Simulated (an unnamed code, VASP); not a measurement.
**Sb2P3H: VASP beside the unnamed code**

The input INCAR:

```
SYSTEM = Sb2P3H
  PREC = Accurate
  ENCUT = 600
  EDIFF = 1E-7
  ISMEAR = 0
  SIGMA = 0.1
  LREAL = .False.
  LASPH = .True.
  NELM = 60
  ALGO = Normal
  ISIF = 3
  LWAVE = .False.
  LCHARG = .False.
  GGA = PE
  IBRION = 2
  NSW = 90
  EDIFFG = -0.04
```

Contents of KPOINTS:

```
Automatic mesh
0
Gamma
  6 6 4
  0 0 0
```

The input POSCAR:

```
Sb2P3H
1.0
    4.8483502400      0.0000000000      0.0000000000
   -2.4241751200      4.1987944800      0.0000000000
    0.0000000000      0.0000000000      7.2378527000
Sb H P
2 1 3
Direct
    0.3333333300      0.6666666700      0.0000000000
    0.6666666700      0.3333333300      0.0000000000
    0.0000000000      0.0000000000      0.5000000000
    0.5000000000      0.0000000000      0.5000000000
    0.0000000000      0.5000000000      0.5000000000
    0.5000000000      0.5000000000      0.5000000000
```

Input for the unnamed code:

```yaml
crystal:
  lattice:
    - [4.84835024, 0.0, 0.0]
    - [-2.42417512, 4.19879448, 0.0]
    - [0.0, 0.0, 7.2378527]
  atoms:
    - { symbol: Sb, position: [0.33333333, 0.66666667, 0.0] }
    - { symbol: Sb, position: [0.66666667, 0.33333333, 0.0] }
    - { symbol: H, position: [0.0, 0.0, 0.5] }
    - { symbol: P, position: [0.5, 0.0, 0.5] }
    - { symbol: P, position: [0.0, 0.5, 0.5] }
    - { symbol: P, position: [0.5, 0.5, 0.5] }
basis:
  ecutwfc: 420
kpoints:
  mp_grid: { grid: [6, 6, 4] }
hamiltonian:
  xc: pbe
scf:
  occupations: { method: gaussian, width: 0.1 }
  lower_state_search: "off"
output:
  forces: true
  stress: true
  eigenvalues: true
relax:
  adjacent_minimum: "off"
  f_tol: 0.04
  max_steps: 70
  cell: { stress_tol: 0.4 }
```

Alike in both runs: task relaxation of cell and atoms; functional PBE; k mesh 6 × 6 × 4; occupations gaussian, width 0.1 eV; no spin polarisation.

```csv
,VASP,unnamed code
version,VASP 6.6.1,unnamed code
potentials or method,"VASP PAW PBE potentials, release 64 (Sb, H, P), cutoff 600 eV","scalar-relativistic, plane waves, PAW"
valence electrons in the cell,26,46
```

```csv
,VASP,unnamed code,unnamed code less VASP
"gap on the k mesh at the Fermi level, each at its own relaxed structure (eV)",none,none,-
relaxed volume (Å³/atom),20.48,20.54,+0.057
relaxed cell length with the largest relative difference (Å),5.438,5.465,+0.0272
```

A gap of «none» marks a metal or a gap that the smearing closes. VASP's potentials hold 26 valence electrons a cell and the unnamed code's 46, so a difference there can come from the potentials and not from the codes.

Neither program's run includes spin-orbit coupling. Noted on VASP's run: the volume moved by over 15 %.

Cost of the runs:

- unnamed code: 134 s of wall time on 1 thread of an Arm Neoverse N1, started by `dft run input.yaml --threads 1 --pin off --max-ram 2560MiB --backend cpu --events-out ev --progress --plain --runs-dir out`.

Each run was timed once on a shared host, so it is rough. The unnamed code's time covers its whole relaxation, of 11 steps. The unnamed code was a development build.
